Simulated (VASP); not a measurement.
Here is a VASP 6.6.1 calculation.

File INCAR:

```
PREC = Accurate ; ENCUT = 600
EDIFF = 1E-6 ; ISMEAR = 0
SIGMA = 0.1 ; LREAL = F
LASPH = T ; NELM = 150
ALGO = Normal ; ISIF = 3
LWAVE = F ; LCHARG = F
ISPIN = 2 ; MAGMOM = 2.74 0.38
LORBIT = 11 ; LMAXMIX = 4
IBRION = 2 ; NSW = 80
EDIFFG = -0.01 ; KPAR = 4
```

Contents of KPOINTS:

```
regular mesh
0
Gamma
  20 20 20
```

POSCAR

```
CoO
1.0
   -1.5080001529      1.5080001529      2.1072499549
    1.5080001529     -1.5080001529      2.1072499549
    1.5080001529      1.5080001529     -2.1072499549
Co O
1 1
Direct
    0.0000000000      0.0000000000      0.0000000000
    0.5000000000      0.5000000000      0.0000000000
```

Potentials or basis: VASP PAW LDA potentials, release 64 (Co, O).

Run with:

```sh
$ cat potpaw_LDA.64/Co/POTCAR potpaw_LDA.64/O/POTCAR > POTCAR
$ mpirun -np 4 vasp_std > vasp.out
```

Question: Estimate the site moments.

Answer: Co +1.73; O +0.15 μB.

Question: Estimate the relaxed volume.

Answer: 8.36 Å³/atom.

Question: What does it give for the net moment?

Answer: 1.92 μB per cell.

The path:
| step | energy change (eV) | largest force (eV/Å) | pressure (GPa) | volume (Å³) |
| --- | --- | --- | --- | --- |
| 1 | 0.0000 | 0.0000 | -20.07 | 19.17 |
| 2 | -0.1587 | 0.0000 | 7.92 | 16.03 |
| 3 | -0.1748 | 0.0000 | 0.66 | 16.67 |
| 4 | -0.1749 | 0.0000 | -0.06 | 16.73 |
| 5 | -0.1754 | 0.0000 | -0.14 | 16.73 |
| 6 | -0.1758 | 0.0000 | -0.05 | 16.72 |

Caveat: a cell with one magnetic atom can't hold antiferromagnetic order, which such compounds often take. LDA usually gives volumes a few per cent too small.

Timing: the LDA cell relaxation behind this (2 atoms in its input) took 8.7 min (wall time) on 4 MPI ranks of virtual AMD Turin. The host was shared with other jobs, which can slow a run.
